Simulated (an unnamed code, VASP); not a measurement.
## One calculation of Co, two programs

```
Co
1.0
     2.28685    0.00000    0.00000
     0.00000    2.28685    0.00000
     0.00000    0.00000    2.28685
Co
1
Direct
  0.00000 0.00000 0.00000
```

Alike in both runs: task relaxation of cell and atoms; functional BLYP; k mesh 14 × 14 × 14; occupations fermi-dirac, width 0.05 eV; collinear spin.

|  | VASP | unnamed code |
| --- | --- | --- |
| version | VASP 6.6.1 | unnamed code |
| potentials or method | VASP PAW PBE potentials, release 64 (Co_sv) | plane waves (420 eV) with PAW, scalar-relativistic |
| plane-wave cutoff (eV) | 690 | 420 |
| valence electrons in the cell | 17 | 17 |

The unnamed code gave:

- net moment per atom (μB): 1.88
- size of the moment on the site where the two differ most (μB): 1.90
- relaxed volume (Å³/atom): 13.44
- relaxed length of the cell vector where the two differ most in proportion (Å): 2.377

**Question.** Estimate VASP's values.

**Answer.** net moment per atom (μB): 1.87; size of the moment on the site where the two differ most (μB): 1.86; relaxed volume (Å³/atom): 13.30; relaxed length of the cell vector where the two differ most in proportion (Å): 2.369.

VASP's potentials were made for PBE, not for BLYP. Site moments also hang on the region over which each program counts them.

Run times:

- unnamed code: 15 s of wall time on 2 threads of an Arm Neoverse V1.

Each run was timed once on a shared host, so it is rough. The unnamed code's time covers its whole relaxation, of 8 steps. The unnamed code was a development build.
